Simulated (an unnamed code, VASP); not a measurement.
InAs in VASP and in the unnamed code

File INCAR:

```
SYSTEM = InAs
PREC = Accurate
ENCUT = 400
EDIFF = 1E-6
ISMEAR = 0
SIGMA = 0.05
LREAL = .False.
LASPH = .True.
NELM = 120
ALGO = Normal
ISIF = 2
LWAVE = .False.
LCHARG = .False.
LDIPOL = .True.
IDIPOL = 3
DIPOL = 0.5 0.5 0.390
GGA = PE
IVDW = 12
NBANDS = 26
GGA_COMPAT = .False.
NELMDL = -8
```

The input KPOINTS:

```
regular mesh
0
Gamma
  6 6 1
  0 0 0
```

POSCAR

```
InAs
1.0
    4.3353547912      0.0000000000      0.0000000000
   -2.1676773956      3.7545273836      0.0000000000
    0.0000000000      0.0000000000     18.8390652132
In As
2 2
Direct
    0.3333333333      0.6666666667      0.2744049425
    0.6666666667      1.3333333333      0.5403168946
    0.6666666667      0.3333333333      0.2388653550
    1.0000000000      1.0000000000      0.5047773071
```

Input for the unnamed code:

```yaml
crystal:
  lattice:
    - [4.3353547912, 0.0, 0.0]
    - [-2.1676773956, 3.7545273836, 0.0]
    - [0.0, 0.0, 18.8390652132]
  atoms:
    - { symbol: In, position: [0.3333333333, 0.6666666667, 0.2744049425] }
    - { symbol: As, position: [0.6666666667, 0.3333333333, 0.238865355] }
    - { symbol: In, position: [0.6666666667, 1.3333333333, 0.5403168946] }
    - { symbol: As, position: [1.0, 1.0, 0.5047773071] }
basis:
  ecutwfc: 420
kpoints:
  mp_grid: { grid: [6, 6, 1] }
hamiltonian:
  xc: pbe
  pseudopotentials: { kind: paw, paw: { folder: soft_1 } }
  dispersion: d3bj
scf:
  occupations: { method: gaussian, width: 0.05 }
output:
  forces: true
  eigenvalues: true
efield:
  axis: 3
  dipole_correction: true
  ramp_width: 0.04
```

Alike in both runs: task single point; functional PBE; dispersion D3(BJ); k mesh 6 × 6 × 1; occupations gaussian, width 0.05 eV; no spin polarisation.

|  | VASP | unnamed code |
| --- | --- | --- |
| version | VASP 6.6.1 | unnamed code |
| potentials or method | VASP PAW PBE potentials, release 64 (In_d, As), cutoff 400 eV | scalar-relativistic, plane waves, PAW |
| valence electrons in the cell | 36 | 56 |

VASP gave:

- gap on the k mesh at the Fermi level (eV): 0.11
- least direct gap on the mesh (eV): 0.11
- rms of the force components (eV/Å): 0.041

Q: Which values does the unnamed code return?

A: gap on the k mesh at the Fermi level (eV): 0.11; least direct gap on the mesh (eV): 0.11; rms of the force components (eV/Å): 0.040.

VASP's potentials hold 36 valence electrons a cell and the unnamed code's 56, so a difference there can come from the potentials and not from the codes.

How long it took:

- unnamed code: 6.1 s of wall time on 1 thread of an Arm Neoverse V2, started by `dft run input.yaml --threads 1 --pin off --max-ram 3072MiB --backend cpu --events-out ev --progress --plain --runs-dir out`.

Each run was timed once on a shared host, so it is rough. A run may also have computed things that aren't shown. The unnamed code was a development build.
